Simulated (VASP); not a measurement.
# BeCd4Te (P6/mmm) in VASP: a series of runs

BeCd4Te is run at these levels: PBE; tasks: single point, relaxation of cell and atoms.

Program: VASP 6.6.1. These are calculated values, not measurements. Logs are shortened: lines on timing, memory, paths and dates and some standing lists are left out, and cuts for length are marked.

## Step 1: The cell of the first run

The structure is hexagonal, space group P6/mmm (No. 191). The conventional cell has a = 5.012 Å, b = 5.012 Å, c = 6.450 Å, α = 90.00°, β = 90.00°, γ = 120.00°. Within 4.2 Å of Be (site symmetry 6/mmm) lie 2 Te at 3.22 Å and 12 Cd at 3.23 Å. Cd (site symmetry 3m) has 5 Cd at 2.86 to 3.59 Å and 3 Be at 3.23 Å and 3 Te at 3.41 Å within 3.8 Å. Te (site symmetry 6/mmm) has 2 Be at 3.22 Å and 12 Cd at 3.41 Å within 4.2 Å.

The cell was generated, and may not be a known phase.

## Step 2: Single point, PBE

Contents of INCAR:

```
PREC = Accurate ; ENCUT = 600
EDIFF = 1E-6 ; ISMEAR = 0
SIGMA = 0.2 ; LREAL = False
LASPH = True ; NELM = 120
ALGO = Normal ; ISIF = 2
LWAVE = False ; LCHARG = False
GGA = PE ; NBANDS = 37
GGA_COMPAT = False
```

Contents of KPOINTS:

```
regular mesh
0
Gamma
  4 4 3
```

Contents of POSCAR:

```
BeCd4Te
1.0
    5.0121179143      0.0000000000      0.0000000000
   -2.5060589572      4.3406214405      0.0000000000
    0.0000000000      0.0000000000      6.4498843130
Be Cd Te
1 4 1
Direct
    0.0000000000      0.0000000000      0.5000000000
    0.3333333333      0.6666666667      0.2786709115
    0.3333333333      0.6666666667      0.7213290885
    0.6666666667      0.3333333333      0.7213290885
    0.6666666667      0.3333333333      0.2786709115
    0.0000000000      0.0000000000      0.0000000000
```

Potentials or basis: VASP PAW PBE potentials, release 64 (Be, Cd, Te).

Started as:

```console
cat potpaw_PBE.64/Be/POTCAR potpaw_PBE.64/Cd/POTCAR potpaw_PBE.64/Te/POTCAR > POTCAR
mpirun -np 1 vasp_std > vasp.out
```

OUTCAR:

```text
PREC = Accurate
   ENCUT = 600
   EDIFF = 1E-6
   ISMEAR = 0
   LREAL = False
   LASPH = True
   NELM = 120
   ISIF = 2
   GGA = PE

 ion  position               nearest neighbor table
   1  0.000  0.000  0.500-
   2  0.333  0.667  0.279-   3 2.86   5 2.89   5 2.89   5 2.89   6 3.41   6 3.41   6 3.41   3 3.59

   3  0.333  0.667  0.721-   2 2.86   4 2.89   4 2.89   4 2.89   6 3.41   6 3.41   6 3.41   2 3.59

   4  0.667  0.333  0.721-   5 2.86   3 2.89   3 2.89   3 2.89   6 3.41   6 3.41   6 3.41   5 3.59

   5  0.667  0.333  0.279-   4 2.86   2 2.89   2 2.89   2 2.89   6 3.41   6 3.41   6 3.41   4 3.59

   6  0.000  0.000  0.000-   2 3.41   3 3.41   4 3.41   5 3.41   2 3.41   3 3.41   4 3.41   5 3.41
                             4 3.41   5 3.41   2 3.41   3 3.41

  LATTYP: Found a hexagonal cell.
 ALAT       =     5.0121179143
 C/A-ratio  =     1.2868580555

  Lattice vectors:

 A1 = (   5.0121179143,   0.0000000000,   0.0000000000)
 A2 = (  -2.5060589572,   4.3406214405,   0.0000000000)
 A3 = (   0.0000000000,   0.0000000000,   6.4498843130)

Analysis of symmetry for initial positions (statically):
=====================================================================
 Subroutine PRICEL returns:
 Original cell was already a primitive cell.

 Routine SETGRP: Setting up the symmetry group for a
 hexagonal supercell.

 Subroutine GETGRP returns: Found 24 space group operations
 (whereof 24 operations were pure point group operations)
 out of a pool of 24 trial point group operations.

The static configuration has the point symmetry D_6h.

Analysis of symmetry for dynamics (positions and initial velocities):
=====================================================================
 Subroutine PRICEL returns:
 Original cell was already a primitive cell.

 Routine SETGRP: Setting up the symmetry group for a
 hexagonal supercell.

 Subroutine GETGRP returns: Found 24 space group operations
 (whereof 24 operations were pure point group operations)
 out of a pool of 24 trial point group operations.

The dynamic configuration has the point symmetry D_6h.

 Subroutine INISYM returns: Found 24 space group operations
 (whereof 24 operations are pure point group operations),
 and found     1 'primitive' translations

----------------------------------------------------------------------------------------

                                     Primitive cell

  volume of cell :     140.3218

  direct lattice vectors                    reciprocal lattice vectors
     5.012117914  0.000000000  0.000000000     0.199516455  0.115190879  0.000000000
    -2.506058957  4.340621440  0.000000000     0.000000000  0.230381758  0.000000000
     0.000000000  0.000000000  6.449884313     0.000000000  0.000000000  0.155041541

  length of vectors
     5.012117914  5.012117914  6.449884313     0.230381758  0.230381758  0.155041541

  position of ions in fractional coordinates (direct lattice)
     0.000000000  0.000000000  0.500000000
     0.333333333  0.666666667  0.278670912
     0.333333333  0.666666667  0.721329088
     0.666666667  0.333333333  0.721329088
     0.666666667  0.333333333  0.278670912
     0.000000000  0.000000000  0.000000000

  ion indices of the primitive-cell ions
   primitive index   ion index
                 1           1
                 2           2
                 3           3
                 4           4
                 5           5
                 6           6

----------------------------------------------------------------------------------------

 KPOINTS: regular mesh

Automatic generation of k-mesh.
 Grid dimensions read from file:
 generate k-points for:    4    4    3

 Generating k-lattice:

  Cartesian coordinates                     Fractional coordinates (reciprocal lattice)
     0.049879114  0.028797720  0.000000000     0.250000000  0.000000000  0.000000000
     0.000000000  0.057595440  0.000000000     0.000000000  0.250000000  0.000000000
     0.000000000  0.000000000  0.051680514     0.000000000  0.000000000  0.333333333

  Length of vectors
     0.057595440  0.057595440  0.051680514

  Shift w.r.t. Gamma in fractional coordinates (k-lattice)
     0.000000000  0.000000000  0.000000000

 Subroutine IBZKPT returns following result:
 ===========================================

 Found      8 irreducible k-points:

 Following reciprocal coordinates:
            Coordinates               Weight
  0.000000  0.000000  0.000000      1.000000
  0.250000  0.000000  0.000000      6.000000
  0.500000  0.000000  0.000000      3.000000
  0.250000  0.250000  0.000000      6.000000
  0.000000  0.000000  0.333333      2.000000
  0.250000  0.000000  0.333333     12.000000
  0.500000  0.000000  0.333333      6.000000
  0.250000  0.250000  0.333333     12.000000
   k-points           NKPTS =      8   k-points in BZ     NKDIM =      8   number of bands    NBANDS=     37
   number of dos      NEDOS =    301   number of ions     NIONS =      6
   total plane-waves  NPLWV =  86400
   dimension x,y,z NGX =    40 NGY =   40 NGZ =   54
   dimension x,y,z NGXF=    80 NGYF=   80 NGZF=  108
   ions per type =               1   4   1
   NGX,Y,Z   is equivalent  to a cutoff of  13.27, 13.27, 13.92 a.u.
   NGXF,Y,Z  is equivalent  to a cutoff of  26.54, 26.54, 27.84 a.u.
 SYSTEM =  unknown system
   PREC   = accura    normal or accurate (medium, high low for compatibility)
   ISTART =      0    job   : 0-new  1-cont  2-samecut
   ICHARG =      2    charge: 1-file 2-atom 10-const
   ISPIN  =      1    spin polarized calculation?
   LNONCOLLINEAR =      F non collinear calculations
   LSORBIT =      F    spin-orbit coupling
   LASPH  =      T    aspherical Exc in radial PAW
   ENCUT  =  600.0 eV  44.10 Ry    6.64 a.u.  10.01 10.01 12.88*2*pi/ulx,y,z
   NELM   =    120;   NELMIN=  2; NELMDL= -5     # of ELM steps
   EDIFF  = 0.1E-05   stopping-criterion for ELM
   LREAL  =      F    real-space projection
[... 7 lines left out ...]
   TEBEG  =    0.0;   TEEND  =   0.0 temperature during run
   PSTRESS=    0.0 pullay stress
   NELECT =      56.0000    total number of electrons
   NUPDOWN=      -1.0000    fix difference up-down
   EMIN   =  10.00;   EMAX   =-10.00  energy-range for DOS
   EFERMI =   0.00;   METHOD = LEGACY
   ISMEAR =     0;   SIGMA  =   0.20  broadening in eV -4-tet -1-fermi 0-gaus
   EFERMI_NEDOS =   21; number of points for ismear=-14 and -15
   IALGO  =     38    algorithm
   IMIX   =      4    mixing-type and parameters
     AMIX     =   0.40;   BMIX     =  1.00
     AMIX_MAG =   1.60;   BMIX_MAG =  1.00
  volume/ion in A,a.u.               =      23.39       157.82
  Fermi-wavevector in a.u.,A,eV,Ry     =   1.205302  2.277690 19.765896  1.452752
  Thomas-Fermi vector in A             =   2.341002
   LORBIT       =      0    0 simple, 1 ext, 2 COOP (PROOUT), +10 PAW based schemes
   GGA     = PE    functional components
   LHFCALC =     F    Hartree Fock is set to
   AEXX    =    0.0000 exact exchange contribution
   IVDW    =     0    specifies the selected vdW correction
   LEPSILON=     F    determine dielectric tensor
   LRPA    =     F    only Hartree local field effects (RPA)
 non-spin polarized calculation
 Gauss-broadening in eV      SIGMA  =   0.20
  energy-cutoff  :      600.00
  volume of cell :      140.32
 maximum number of plane-waves:      4705
   NGX = 21   NGY = 21   NGZ = 25

 number of electron      56.0000009 magnetization

 Free energy of the ion-electron system (eV)
  ---------------------------------------------------
  ext. energy  EPLUGINS =         0.00000000
  ---------------------------------------------------
  free energy    TOTEN  =        -7.46722117 eV

  energy without entropy =       -7.41907900  energy(sigma->0) =       -7.44315009

 E-fermi :   3.3951     XC(G=0): -10.1655

 val. band max:        3.3612558526   @ k =   0.5000   0.0000   0.3333
 cond. band min:       3.6214837519   @ k =   0.0000   0.0000   0.3333
 fundamental gap:      0.2602278993
 Fermi energy:         3.3951032749

 k-point     1 :       0.0000    0.0000    0.0000
  band No.  band energies     occupation
      1      -8.3934      2.00000
      2      -6.0155      2.00000
      3      -5.7412      2.00000
      4      -5.7412      2.00000
      5      -5.5730      2.00000
      6      -5.5298      2.00000
[... 29 lines left out ...]
     36       7.3666      0.00000
     37       7.5113      0.00000

 k-point     2 :       0.2500    0.0000    0.0000
  band No.  band energies     occupation
      1      -8.2626      2.00000
      2      -5.9819      2.00000
      3      -5.8074      2.00000
      4      -5.7507      2.00000
      5      -5.7211      2.00000
      6      -5.6978      2.00000
[... 29 lines left out ...]
     36       7.6326      0.00000
     37       8.5799      0.00000

 k-point     3 :       0.5000    0.0000    0.0000
  band No.  band energies     occupation
      1      -8.1399      2.00000
      2      -5.8957      2.00000
      3      -5.8932      2.00000
      4      -5.8636      2.00000
      5      -5.7870      2.00000
      6      -5.7665      2.00000
[... 29 lines left out ...]
     36       9.3711      0.00000
     37       9.4962      0.00000

 k-point     4 :       0.2500    0.2500    0.0000
  band No.  band energies     occupation
      1      -8.1487      2.00000
      2      -5.9373      2.00000
      3      -5.8780      2.00000
      4      -5.8437      2.00000
      5      -5.8132      2.00000
      6      -5.7298      2.00000
[... 29 lines left out ...]
     36       8.7556      0.00000
     37       9.8517      0.00000

 k-point     5 :       0.0000    0.0000    0.3333
  band No.  band energies     occupation
      1      -8.3553      2.00000
      2      -5.9624      2.00000
      3      -5.6865      2.00000
      4      -5.6865      2.00000
      5      -5.5071      2.00000
      6      -5.4898      2.00000
[... 29 lines left out ...]
     36       6.0023      0.00000
     37       7.6191      0.00000

 k-point     6 :       0.2500    0.0000    0.3333
  band No.  band energies     occupation
      1      -8.2396      2.00000
      2      -5.9135      2.00000
      3      -5.7412      2.00000
      4      -5.7249      2.00000
      5      -5.6753      2.00000
      6      -5.6652      2.00000
[... 29 lines left out ...]
     36       8.3486      0.00000
     37       8.6024      0.00000

 k-point     7 :       0.5000    0.0000    0.3333
  band No.  band energies     occupation
      1      -8.1298      2.00000
      2      -5.8941      2.00000
      3      -5.8145      2.00000
      4      -5.8015      2.00000
      5      -5.7497      2.00000
      6      -5.7381      2.00000
[... 29 lines left out ...]
     36       9.2476      0.00000
     37       9.5944      0.00000

 k-point     8 :       0.2500    0.2500    0.3333
  band No.  band energies     occupation
      1      -8.1366      2.00000
      2      -5.9410      2.00000
      3      -5.8294      2.00000
      4      -5.8077      2.00000
      5      -5.7569      2.00000
      6      -5.7363      2.00000
[... 29 lines left out ...]
     36       9.3536      0.00000
     37       9.5714      0.00000

------------------------ aborting loop because EDIFF is reached ----------------------------------------

  FORCE on cell =-STRESS in cart. coord.  units (eV):
  Direction    XX          YY          ZZ          XY          YZ          ZX
  --------------------------------------------------------------------------------------
  -------------------------------------------------------------------------------------
  Total       -0.0485808     -0.0485808     -0.0775627      0.0000000      0.0000000     -0.0000000
  in kB       -0.5546897     -0.5546897     -0.8856021      0.0000000      0.0000000     -0.0000000
  external PRESSURE =      -0.6649938 kB  Pullay stress =       0.0000000 kB

 VOLUME and BASIS-vectors are now :
 -----------------------------------------------------------------------------
  energy-cutoff  :      600.00
  volume of cell :      140.32
      direct lattice vectors                 reciprocal lattice vectors
     5.012117914  0.000000000  0.000000000     0.199516455  0.115190879  0.000000000
    -2.506058957  4.340621440  0.000000000     0.000000000  0.230381758  0.000000000
     0.000000000  0.000000000  6.449884313     0.000000000  0.000000000  0.155041541

 POSITION                                       TOTAL-FORCE (eV/Angst)
 -----------------------------------------------------------------------------------
      0.00000      0.00000      3.22494        -0.000000      0.000000      0.000000
     -0.00000      2.89375      1.79740        -0.000000      0.000000     -0.054337
     -0.00000      2.89375      4.65249        -0.000000      0.000000      0.054337
      2.50606      1.44687      4.65249         0.000000      0.000000      0.054337
      2.50606      1.44687      1.79740         0.000000     -0.000000     -0.054337
      0.00000      0.00000      0.00000        -0.000000      0.000000      0.000000
 -----------------------------------------------------------------------------------
    total drift:                                0.000000     -0.000000     -0.000000

  FREE ENERGIE OF THE ION-ELECTRON SYSTEM (eV)
  ---------------------------------------------------
  free  energy   TOTEN  =        -7.4672211740 eV

  energy  without entropy=       -7.4190790013  energy(sigma->0) =       -7.44315009
```

Wall time 54 s (1 thread of Intel Xeon 8481C, shared host); peak memory 0.31 GiB.

Results:

```yaml
Free_energy: -7.4672 eV
Pressure: -0.1 GPa
Largest_force: 0.054 eV/Å
Band_gap_on_the_k_mesh: zero (bands 28 and 29 overlap by 1.85 eV)
```

Forces on the atoms (eV/Å):
```
Be   0.000  0.000  0.000
Cd   0.000  0.000 -0.054
Cd   0.000  0.000  0.054
Cd   0.000  0.000  0.054
Cd   0.000  0.000 -0.054
Te   0.000  0.000  0.000
```

Levels at points of the mesh, in eV from the Fermi level:
```csv
k point,band 24,band 25,band 26,band 27,band 28,band 29,band 30,band 31,band 32,band 33
"(0.00, 0.00, 0.00)",-2.13,-2.13,-1.53,0.58,0.73,0.73,1.10,1.82,1.82,2.30
"(0.50, 0.00, 0.00)",-3.85,-3.32,-2.65,-2.09,-0.78,0.66,1.21,1.55,1.65,3.34
```

Caveat: the k points lie up to 0.36 Å⁻¹ apart, too coarse for converged energies and pressures of a metal; spin-orbit coupling is left out, which moves the levels of the heavy elements.

## Step 3: Relaxation of cell and atoms, PBE

Contents of INCAR:

```
SYSTEM = BeCd4Te
PREC = Accurate
ENCUT = 600
EDIFF = 1E-7
ISMEAR = 0
SIGMA = 0.2
LREAL = .FALSE.
LASPH = .TRUE.
NELM = 120
ALGO = Normal
ISIF = 3
LWAVE = .FALSE.
LCHARG = .FALSE.
GGA = PE
IBRION = 2
NSW = 36
EDIFFG = -0.08
GGA_COMPAT = .FALSE.
NELMIN = 4
```

Contents of KPOINTS:

```
Automatic mesh
0
G
  3 3 2
  0 0 0
```

Contents of POSCAR:

```
BeCd4Te
1.0
    6.0500000000      0.0000000000      0.0000000000
   -3.0250000000      5.2394536900      0.0000000000
    0.0000000000      0.0000000000      8.3000000000
Be Cd Te
2 8 2
Direct
    0.3333333300      0.6666666700      0.5000000000
    0.6666666700      0.3333333300      0.5000000000
    0.5000000000      0.5000000000      0.2900000000
    0.5000000000      0.5000000000      0.7100000000
    0.5000000000      0.0000000000      0.7100000000
    0.5000000000      0.0000000000      0.2900000000
    0.0000000000      0.5000000000      0.2900000000
    0.0000000000      0.5000000000      0.7100000000
    0.3333333300      0.6666666700      0.0000000000
    0.6666666700      0.3333333300      0.0000000000
    0.0000000000      0.0000000000      0.5000000000
    0.0000000000      0.0000000000      0.0000000000
```

Potentials or basis: VASP PAW PBE potentials, release 64 (Be, Cd, Te).

Started as:

```console
cat potpaw_PBE.64/Be/POTCAR potpaw_PBE.64/Cd/POTCAR potpaw_PBE.64/Te/POTCAR > POTCAR
mpirun -np 1 vasp_std > vasp.out
```

Wall time 12 min (1 thread of Oxide Virtual Turin-like, shared host); peak memory 0.46 GiB.

The run converged. Its results:

| Item | Value |
| --- | --- |
| Free energy | -16.2485 eV |
| Relaxed volume | 23.41 Å³/atom |
| Relaxed cell | a = 6.118 Å, b = 6.118 Å, c = 8.664 Å, α = 90.00°, β = 90.00°, γ = 120.00° |
| Space group after relaxing (to 0.1 Å) | P6/mmm (No. 191) |
| Energy gained by relaxing | 20.7 meV/atom |
| Ionic steps | 4 |
| Pressure after relaxing | -0.2 GPa |
| Largest force after relaxing | 0.065 eV/Å |
| Band gap on the k mesh | zero (bands 56 and 57 overlap by 0.45 eV) |

Forces in eV/Å, atoms in the order of the input:
```
Be   0.000  0.000  0.000
Be   0.000  0.000  0.000
Cd   0.000  0.000 -0.065
Cd   0.000  0.000  0.065
Cd   0.000  0.000  0.065
Cd   0.000  0.000 -0.065
Cd   0.000  0.000 -0.065
Cd   0.000  0.000  0.065
Cd   0.000  0.000  0.000
Cd   0.000  0.000  0.000
Te   0.000  0.000  0.000
Te   0.000  0.000  0.000
```

Stress tensor (GPa, compression positive):
```
-0.36  0.00  0.00
 0.00 -0.36  0.00
 0.00  0.00  0.19
```

The path:
```csv
step,energy change (eV),largest force (eV/Å),pressure (GPa),volume (Å³)
1,0.0000,0.2742,3.37,263.10
2,-0.2334,0.0984,-0.16,281.00
3,-0.2340,0.0886,-0.32,282.08
4,-0.2478,0.0645,-0.17,280.88
```

Final structure:
```yaml
crystal:
  lattice:
    - [6.11837, 0.00000, 0.00000]
    - [-3.05918, 5.29866, 0.00000]
    - [0.00000, 0.00000, 8.66395]
  atoms:
    - { symbol: Be, position: [0.33333, 0.66667, 0.50000] }
    - { symbol: Be, position: [0.66667, 0.33333, 0.50000] }
    - { symbol: Cd, position: [0.50000, 0.50000, 0.28775] }
    - { symbol: Cd, position: [0.50000, 0.50000, 0.71225] }
    - { symbol: Cd, position: [0.50000, 0.00000, 0.71225] }
    - { symbol: Cd, position: [0.50000, 0.00000, 0.28775] }
    - { symbol: Cd, position: [0.00000, 0.50000, 0.28775] }
    - { symbol: Cd, position: [0.00000, 0.50000, 0.71225] }
    - { symbol: Cd, position: [0.33333, 0.66667, 0.00000] }
    - { symbol: Cd, position: [0.66667, 0.33333, 0.00000] }
    - { symbol: Te, position: [0.00000, 0.00000, 0.50000] }
    - { symbol: Te, position: [0.00000, 0.00000, 0.00000] }
```

Levels at points of the mesh, in eV from the Fermi level:
```csv
k point,band 52,band 53,band 54,band 55,band 56,band 57,band 58,band 59,band 60,band 61
"(0.00, 0.00, 0.00)",-1.69,-1.69,-1.38,-1.16,-0.32,-0.32,0.28,0.49,0.49,0.96
"(0.00, 0.00, 0.50)",-2.28,-2.12,-2.12,-1.06,-1.06,-0.42,-0.19,1.17,1.84,1.84
```

Caveat: the k points lie up to 0.40 Å⁻¹ apart in the final cell; semilocal functionals underestimate gaps, and a narrow one can read as zero; spin-orbit coupling is left out, which moves the levels of the heavy elements; the relaxation stopped at a loose force limit of 0.08 eV/Å, so its end isn't a converged minimum.

The gap in the log of VASP goes by the Fermi energy; the results here count the filled bands.